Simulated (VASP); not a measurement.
CaSe:

```
Ca Se
1.0
     0.00000    2.97024    2.97024
     2.97024    0.00000    2.97024
     2.97024    2.97024    0.00000
Ca Se
1 1
Direct
  0.00000 0.00000 0.00000
  0.50000 0.50000 0.50000
```

Program: VASP 6.6.1. Alike in all runs: task single point; potentials or basis VASP PAW PBE potentials, release 64 (Ca_sv, Se); no spin polarisation; cell as given; k mesh 4 × 4 × 4; cutoff (eV) 500.

Question: Order these runs on this cell by their pressure, lowest first.
A. level RPBE; smearing gaussian 0.1 eV
B. level PBE+D3(BJ); smearing methfessel-paxton 0.0099 eV
C. level PBE; smearing gaussian 0.01 eV

Answer: B (-1.5 GPa), C (0.7 GPa), A (2.7 GPa).

Caveats: all runs use coarse meshes; the PAW data sets were made with another functional, which shifts forces and pressure a little (at least some runs); three body term missing (at least some runs).

Run times: 3 timed runs behind this (inputs of 2 atoms) needed 7 to 7.2 s of wall time each, on one MPI rank of Intel Xeon Platinum 8259CL (Skylake/Cascade Lake). The hosts were shared with other jobs.
